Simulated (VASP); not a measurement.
Write the native input for VASP 6.6.1 that does the following.

```
Task                   : single point
Functional             : LDA
Potentials or basis    : VASP PAW PBE potentials, release 64 (Ho, O)
Cutoff                 : 600 eV
k mesh                 : 7 × 7 × 6
Occupations            : gaussian, width 0.05 eV
Spin                   : collinear spin, ferromagnetic start
Starting moments       : [4.3, 0.05] μB
Fixed moment           : 4.4 μB
Hubbard terms          : Ho f U = 1.0 eV
Dipole correction      : no
Further INCAR settings : ALGO = Normal; EDIFF = 1e-06; NBANDS = 24
```

The structure of HoO lies in POSCAR:

```
HoO
1.0
    3.0640300800      0.0000000000      0.0000000000
   -1.5320150400      2.6535278900      0.0000000000
    0.0000000000      0.0000000000      2.9903415500
Ho O
1 1
Direct
    0.0000000000      0.0000000000      0.0000000000
    0.6666666667      0.3333333333      0.5000000000
```

These files were run (other wordings do the same):

INCAR

```
SYSTEM = HoO
PREC = Accurate
ENCUT = 600
EDIFF = 1E-6
ISMEAR = 0
SIGMA = 0.05
LREAL = .False.
LASPH = .True.
NELM = 200
ALGO = Normal
ISIF = 2
LWAVE = .False.
LCHARG = .True.
ISPIN = 2
MAGMOM = 4.3 0.05
LORBIT = 11
NUPDOWN = 4.4
LMAXMIX = 6
LDAU = .True.
LDAUTYPE = 2
LDAUL = 3 -1
LDAUU = 1 0
LDAUJ = 0 0
LDAUPRINT = 1
GGA = CA
LELF = .True.
LVHAR = .True.
NBANDS = 24
GGA_COMPAT = .False.
```

KPOINTS

```
regular mesh
0
Gamma
  7 7 6
  0 0 0
```

Potentials or basis: VASP PAW PBE potentials, release 64 (Ho, O).

The run is started by

```console
$ cat potpaw_PBE.64/Ho/POTCAR potpaw_PBE.64/O/POTCAR > POTCAR
$ mpirun -np 1 vasp_std > vasp.out
```

Results of the run:

- Pressure: 20.3 GPa
- Net moment: 4.40 μB per cell
- Site moments: Ho +4.03; O +0.02 μB
- Valence electrons inside the program's atomic spheres: Ho 18.78; O 5.03

Caveat: the magnetic or orbital state may not be the lowest; the cell stands under pressure; the PAW data sets were made with another functional, which shifts forces and pressure a little; the total moment is fixed, so each spin has its own Fermi level and the state may be an excited one.

Wall time 3.2 min on 1 thread of AMD EPYC (Zen 3), on a shared host, peak memory 0.15 GiB.
